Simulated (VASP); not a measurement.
# Al3O in VASP: relaxation of the atoms with PBE

Aim: the relaxation of the atoms of Al3O with PBE.

Everything below comes from runs of VASP 6.6.1. Logs are shortened: lines on timing, memory, paths and dates and some standing lists are left out, and cuts for length are marked.

## 1. The cell of the first run

The cell holds a slab with vacuum, 4 atoms: a = 2.857 Å, b = 2.857 Å, c = 20.102 Å, α = 90.00°, β = 90.00°, γ = 120.00°.

## 2. Relaxation of the atoms, PBE

INCAR reads:

```
SYSTEM = Al3O
PREC = Accurate
ENCUT = 520
EDIFF = 1E-7
ISMEAR = 0
SIGMA = 0.1
LREAL = .FALSE.
LASPH = .TRUE.
NELM = 100
ALGO = Normal
ISIF = 2
LWAVE = .FALSE.
LCHARG = .FALSE.
LDIPOL = .TRUE.
IDIPOL = 3
DIPOL = 0.5 0.5 0.355
GGA = PE
IBRION = 2
NSW = 36
EDIFFG = -0.025
```

KPOINTS reads:

```
Automatic mesh
0
G
  9 9 1
  0 0 0
```

POSCAR reads:

```
Al3O
1.0
    2.8571514048      0.0000000000      0.0000000000
   -1.4285757024      2.4743656990      0.0000000000
    0.0000000000      0.0000000000     20.1016425027
Al O
3 1
Selective dynamics
Direct
    0.6666666667      0.3333333333      0.1989887145  F F F
    0.3333333333      0.6666666667      0.3134533097  F F F
    0.0000000000      0.0000000000      0.4279074459  F F F
    0.5000000000      0.3333333333      0.4807350646  F F T
```

Potentials or basis: VASP PAW PBE potentials, release 64 (Al, O).

Run with:

```console
$ cat potpaw_PBE.64/Al/POTCAR potpaw_PBE.64/O/POTCAR > POTCAR
$ mpirun -np 1 vasp_std > vasp.out
```

OUTCAR:

```text
SYSTEM = Al3O
   PREC = Accurate
   ENCUT = 520
   EDIFF = 1E-7
   ISMEAR = 0
   LREAL = .FALSE.
   LASPH = .TRUE.
   NELM = 100
   ISIF = 2
   GGA = PE
   IBRION = 2
   NSW = 36
   EDIFFG = -0.025

 ion  position               nearest neighbor table
   1  0.667  0.333  0.199-   2 2.83   2 2.83   2 2.83
   2  0.333  0.667  0.313-   3 2.83   3 2.83   3 2.83   1 2.83   1 2.83   1 2.83
   3  0.000  0.000  0.428-   4 1.65   4 2.02   4 2.33   2 2.83   2 2.83   2 2.83
   4  0.500  0.333  0.481-   3 1.65   3 2.02   3 2.33

  LATTYP: Found a hexagonal cell.
 ALAT       =     2.8571514048
 C/A-ratio  =     7.0355538278

  Lattice vectors:

 A1 = (   2.8571514048,   0.0000000000,   0.0000000000)
 A2 = (  -1.4285757024,   2.4743656990,   0.0000000000)
 A3 = (   0.0000000000,   0.0000000000,  20.1016425027)

Analysis of symmetry for initial positions (statically):
=====================================================================
 Subroutine PRICEL returns:
 Original cell was already a primitive cell.

 Routine SETGRP: Setting up the symmetry group for a
 hexagonal supercell.

 Subroutine GETGRP returns: Found  1 space group operations
 (whereof  1 operations were pure point group operations)
 out of a pool of 24 trial point group operations.

The static configuration has the point symmetry C_1 .

Analysis of symmetry for dynamics (positions and initial velocities):
=====================================================================
 Subroutine PRICEL returns:
 Original cell was already a primitive cell.

 Routine SETGRP: Setting up the symmetry group for a
 hexagonal supercell.

 Subroutine GETGRP returns: Found  1 space group operations
 (whereof  1 operations were pure point group operations)
 out of a pool of 24 trial point group operations.

The dynamic configuration has the point symmetry C_1 .

Analysis of constrained symmetry for selective dynamics:
=====================================================================
 Subroutine PRICEL returns:
 Original cell was already a primitive cell.

 Routine SETGRP: Setting up the symmetry group for a
 hexagonal supercell.

 Subroutine GETGRP returns: Found  1 space group operations
 (whereof  1 operations were pure point group operations)
 out of a pool of 24 trial point group operations.

The constrained configuration has the point symmetry C_1 .
[... 127 lines left out ...]
   LORBIT       =      0    0 simple, 1 ext, 2 COOP (PROOUT), +10 PAW based schemes
   GGA     = PE    functional components
   LHFCALC =     F    Hartree Fock is set to
   AEXX    =    0.0000 exact exchange contribution
   IVDW    =     0    specifies the selected vdW correction
   LEPSILON=     F    determine dielectric tensor
   LRPA    =     F    only Hartree local field effects (RPA)
 conjugate gradient relaxation of ions
 non-spin polarized calculation
 Gauss-broadening in eV      SIGMA  =   0.10
  energy-cutoff  :      520.00
  volume of cell :      142.11
 maximum number of plane-waves:      3849
 NGX is ok and might be reduce to    24

 dipolmoment           0.000000      0.000000     -0.010991 electrons x Angstroem

--------------------------------------- Ionic step        1  -------------------------------------------

 number of electron      14.9999999 magnetization

 Free energy of the ion-electron system (eV)
  ---------------------------------------------------
  ext. energy  EPLUGINS =         0.00000000
  ---------------------------------------------------
  free energy    TOTEN  =       -18.66785146 eV

  energy without entropy =      -18.65665839  energy(sigma->0) =      -18.66225493

------------------------ aborting loop because EDIFF is reached ----------------------------------------

  FORCE on cell =-STRESS in cart. coord.  units (eV):
  Direction    XX          YY          ZZ          XY          YZ          ZX
  --------------------------------------------------------------------------------------
  -------------------------------------------------------------------------------------
  Total        1.7050723      0.8619007     -1.0712149      0.9619161      2.5746353      3.4956528
  in kB       19.2231557      9.7171552    -12.0769842     10.8447389     29.0266963     39.4103406
  external PRESSURE =       5.6211089 kB  Pullay stress =       0.0000000 kB
[... 63 lines left out ...]
--------------------------------------- Ionic step        3  -------------------------------------------

 number of electron      14.9999997 magnetization

 dipolmoment           0.000000      0.000000      0.138289 electrons x Angstroem

 Free energy of the ion-electron system (eV)
  ---------------------------------------------------
  ext. energy  EPLUGINS =         0.00000000
  ---------------------------------------------------
  free energy    TOTEN  =       -18.75221951 eV

  energy without entropy =      -18.74117014  energy(sigma->0) =      -18.74669482

 E-fermi :  -0.7432     XC(G=0):  -4.7232

 val. band max:       -0.7676145576   @ k =   0.4444   0.3333   0.0000
 cond. band min:      -0.7411265540   @ k =   0.0000   0.3333   0.0000
 fundamental gap:      0.0264880036
 Fermi energy:        -0.7432480785

 k-point     1 :       0.0000    0.0000    0.0000
  band No.  band energies     occupation
      1     -19.8758      2.00000
      2     -11.2174      2.00000
      3      -9.0311      2.00000
      4      -6.0687      2.00000
      5      -3.5933      2.00000
      6      -3.3150      2.00000
      7      -2.3013      2.00000
      8      -0.2283      0.00000
      9       2.6131      0.00000
     10       4.0598      0.00000
     11       5.5600      0.00000
[... 309 lines left out ...]
 k-point    24 :      -0.1111    0.4444    0.0000
  band No.  band energies     occupation
      1     -18.9351      2.00000
      2      -7.6350      2.00000
      3      -6.6390      2.00000
      4      -5.2634      2.00000
      5      -3.7885      2.00000
      6      -3.6764      2.00000
      7      -2.2660      2.00000
      8      -0.9540      1.99712
      9       0.1841      0.00000
     10       2.3164      0.00000
     11       3.1327      0.00000

 [... further k-points ...]

------------------------ aborting loop because EDIFF is reached ----------------------------------------

 vacuum level on the upper side and lower side of the slab       (xc-potential included)         1.713        -1.733

  FORCE on cell =-STRESS in cart. coord.  units (eV):
  Direction    XX          YY          ZZ          XY          YZ          ZX
  --------------------------------------------------------------------------------------
  -------------------------------------------------------------------------------------
  Total        2.7586191      1.7467436      0.8852978      2.0525043      3.3888967      4.5515299
  in kB       31.1009484     19.6929623      9.9809366     23.1401392     38.2067614     51.3144049
  external PRESSURE =      20.2582824 kB  Pullay stress =       0.0000000 kB
[... 19 lines left out ...]
  FREE ENERGIE OF THE ION-ELECTRON SYSTEM (eV)
  ---------------------------------------------------
  free  energy   TOTEN  =       -18.7522195068 eV

  energy  without entropy=      -18.7411701380  energy(sigma->0) =      -18.74669482

 reached required accuracy - stopping structural energy minimisation

 vacuum level on the upper side and lower side of the slab         6.786         3.247
```

OSZICAR:

```text
N       E                     dE             d eps       ncg     rms          rms(c)
DAV:   1     0.914592015348E+02    0.91459E+02   -0.53753E+03   902   0.991E+02
DAV:   2    -0.700154667686E+01   -0.98461E+02   -0.91164E+02  1421   0.187E+02
DAV:   3    -0.208886845084E+02   -0.13887E+02   -0.13617E+02  1127   0.837E+01
[... 48 lines left out ...]
DAV:   3    -0.187522213779E+02    0.16541E-04   -0.38025E-05  1105   0.658E-02    0.116E-02
DAV:   4    -0.187522190985E+02    0.22795E-05   -0.17706E-05  1067   0.395E-02    0.353E-03
DAV:   5    -0.187522193141E+02   -0.21564E-06   -0.24175E-06  1098   0.143E-02    0.207E-03
DAV:   6    -0.187522194197E+02   -0.10564E-06   -0.90131E-07  1050   0.803E-03    0.143E-03
DAV:   7    -0.187522195068E+02   -0.87012E-07   -0.23358E-07   887   0.406E-03
   3 F= -.18752220E+02 E0= -.18746695E+02  d E =-.843680E-01
```

It took 5.3 min on 1 thread of Intel Xeon (Emerald Rapids), shared host; peak memory 0.31 GiB.

Results:

- Free energy: -18.7522 eV
- Energy gained by relaxing: 21.1 meV/atom
- Ionic steps: 3
- Band gap on the k mesh: zero (an odd number of electrons rules out a gap without spin polarisation)

The path:
| step | energy change (eV) | largest force on free atoms (eV/Å) | pressure (GPa) |
| --- | --- | --- | --- |
| 1 | 0.0000 | 1.8001 | 0.56 |
| 2 | -0.0842 | 0.0921 | 1.95 |
| 3 | -0.0844 | 0.0009 | 2.03 |

Final structure:
```xyz
4
Lattice="2.8572 0.0000 0.0000 -1.4286 2.4744 0.0000 0.0000 0.0000 20.1016" Properties=species:S:1:pos:R:3 pbc="T T T"
Al    1.4286    0.8248    4.0000
Al    0.0000    1.6496    6.3009
Al    0.0000    0.0000    8.6016
O     0.9524    0.8248    9.5724
```

The gap in the log of VASP goes by the Fermi energy; the results here count the filled bands.